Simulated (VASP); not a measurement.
A run of VASP 6.6.1:

The input INCAR:

```
SYSTEM = SnO
  PREC = Accurate
  ENCUT = 600
  EDIFF = 1E-6
  ISMEAR = 0
  SIGMA = 0.01
  LREAL = .FALSE.
  LASPH = .TRUE.
  NELM = 120
  ALGO = Normal
  ISIF = 2
  LWAVE = .FALSE.
  LCHARG = .FALSE.
  GGA = PS
  NBANDS = 28
  GGA_COMPAT = .FALSE.
```

The input KPOINTS:

```
regular mesh
0
G
  4 2 3
  0 0 0
```

POSCAR

```
SnO
1.0
    3.3550050000      0.0000000000      0.0000000000
    0.0000000000      5.6741040000      0.0000000000
    0.0000000000      0.0000000000      4.2219700000
Sn O
2 2
Direct
    0.0000000000      0.2319090000      0.5131440000
    0.5000000000      0.7680910000      0.0131440000
    0.0000000000      0.8912500000      0.7368570000
    0.5000000000      0.1087500000      0.2368570000
```

Potentials or basis: VASP PAW PBE potentials, release 64 (Sn_d, O).

Run with:

```console
$ cat potpaw_PBE.64/Sn_d/POTCAR potpaw_PBE.64/O/POTCAR > POTCAR
$ mpirun -np 1 vasp_std > vasp.out
```

Hardware: 1 thread of Intel Xeon 8481C, on a shared host.

Estimate the wall time of this run.

Wall time 51 s on 1 thread of Intel Xeon 8481C (shared host), peak memory 0.22 GiB. Counts: scf iterations 14, k points 12.
